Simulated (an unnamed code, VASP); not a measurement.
## Two plane-wave programs on Si36W17

```xyz
53
Lattice="9.6876 0.0000 0.0000 0.0000 9.6876 0.0000 -3.2292 -3.2292 7.8679" Properties=species:S:1:pos:R:3 pbc="T T T"
Si    0.0012   -0.0028    2.6414
Si    1.6351    1.6310    1.3087
Si   -1.6336   -1.6382    6.5610
Si    0.0001   -0.0040    5.2283
Si    0.0026    3.2075    2.6290
Si    1.6114    4.8399    1.3025
Si   -1.6331    1.6245    6.5574
Si   -0.0005    3.2087    5.2445
Si    0.0020    6.4718    2.6252
Si    1.6348    8.0563    1.3126
Si   -1.6100    4.8408    6.5673
Si   -0.0013    6.4731    5.2408
Si    3.2117   -0.0019    2.6290
Si    4.8443    1.6067    1.3024
Si    1.6285   -1.6377    6.5574
Si    3.2132   -0.0050    5.2444
Si    3.2756    3.2708    2.6709
Si    4.8398    4.8356    1.3080
Si    1.6288    1.6245    6.5678
Si    3.2600    3.2554    5.1997
Si    3.2654    6.4170    2.6744
Si    4.8399    8.0729    1.3073
Si    1.6118    4.8452    6.5626
Si    3.2682    6.4190    5.1956
Si    6.4762   -0.0021    2.6252
Si    8.0602    1.6312    1.3126
Si    4.8448   -1.6142    6.5677
Si    6.4773   -0.0057    5.2410
Si    6.4207    3.2619    2.6743
Si    8.0775    4.8355    1.3072
Si    4.8495    1.6070    6.5628
Si    6.4240    3.2632    5.1956
Si    6.4290    6.4246    2.6705
Si    8.0604    8.0561    1.3018
Si    4.8494    4.8449    6.5620
Si    6.4126    6.4086    5.1990
W    -0.0033   -0.0076    0.0019
W    -1.6148   -1.6190    3.9246
W     0.0011    3.2251    0.0010
W    -1.6115    1.6088    3.9349
W    -0.0036    6.4617   -0.0130
W    -1.6067    4.8393    3.9347
W     3.2295   -0.0033    0.0010
W     1.6128   -1.6156    3.9349
W     3.2339    3.2296   -0.0002
W     1.6165    1.6123    3.9451
W     3.2343    6.4479    0.0148
W     1.6084    4.8413    3.9353
W     6.4661   -0.0080   -0.0131
W     4.8436   -1.6113    3.9348
W     6.4521    3.2301    0.0148
W     4.8456    1.6037    3.9351
W     6.4592    6.4548    0.0012
```

Alike in both runs: functional PBE; k mesh 2 × 2 × 2; occupations methfessel-paxton of order 1, width 0.1 eV; no spin polarisation.

The unnamed code relaxed the structure, and its values are those at the end. VASP's run is a single point on that final structure, the one shown.

```csv
,VASP,unnamed code
version,VASP 6.6.1,unnamed code
potentials or method,"VASP PAW PBE potentials, release 64 (Si, W_sv)",plane-wave PAW DFT
plane-wave cutoff (eV),520,420
valence electrons in the cell,382,382
```

|  | VASP | unnamed code | unnamed code less VASP |
| --- | --- | --- | --- |
| rms of the force components (eV/Å) | 0.004 | 0.004 | -0.0003 |

The functional is the same, so the differences come from potentials, cutoffs and numerics.

The k mesh is coarse, so the values compare programs but aren't converged. Neither program's run includes spin-orbit coupling.

Cost of the runs:

- unnamed code: 56 s of wall time on 1 NVIDIA H100 GPU, with 4 threads of an AMD EPYC 7R13 (Zen 3).

Each run was timed once on a host shared with other jobs, which can slow it. The unnamed code's time covers its whole relaxation, of 5 steps. The unnamed code was a development build.
